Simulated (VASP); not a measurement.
A run of VASP 6.6.1 is set up as follows.

POSCAR

```
Zn
1.0
   -1.6614964533      1.6614964533      1.6614964533
    1.6614964533     -1.6614964533      1.6614964533
    1.6614964533      1.6614964533     -1.6614964533
Zn
1
Direct
    0.0000000000      0.0000000000      0.0000000000
```

Contents of INCAR.step1:

```
PREC = Accurate
ENCUT = 520
EDIFF = 1E-5
ISMEAR = -1
SIGMA = 0.05
LREAL = False
LASPH = True
NELM = 100
ALGO = Normal
ISIF = 2
LWAVE = True
LCHARG = False
GGA = PE
NBANDS = 12
```

Contents of INCAR.step2:

```
PREC = Accurate
ENCUT = 520
EDIFF = 1E-6
ISMEAR = -1
SIGMA = 0.05
LREAL = False
LASPH = True
NELM = 100
ALGO = Normal
ISIF = 2
LWAVE = False
LCHARG = False
GGA = PE
LHFCALC = True
AEXX = 1.0
ALDAC = 0.0
AGGAC = 0.0
PRECFOCK = Normal
ISTART = 1
NBANDS = 12
```

File KPOINTS:

```
regular mesh
0
Gamma
  6 6 6
```

Potentials or basis: VASP PAW PBE potentials, release 64 (Zn).

Launch:

```console
$ cat potpaw_PBE.64/Zn/POTCAR > POTCAR
$ cp INCAR.step1 INCAR
$ mpirun -np 1 vasp_std > vasp.out
$ cp INCAR.step2 INCAR
$ mpirun -np 1 vasp_std > vasp.out
```

Q: Predict the band gap on the k mesh.

A: Zero (bands 6 and 7 overlap by 10.32 eV).

Q: Estimate the pressure.

A: 0.2 GPa.

Caveat: the k points lie up to 0.45 Å⁻¹ apart, too coarse for converged energies and pressures of a metal; the PAW data sets were made with another functional, which shifts forces and pressure a little.

Time and hardware: the HF single point behind this took 44 min of wall time on one MPI rank of Intel Xeon Platinum 8488C (Sapphire Rapids). The host was shared with other jobs.
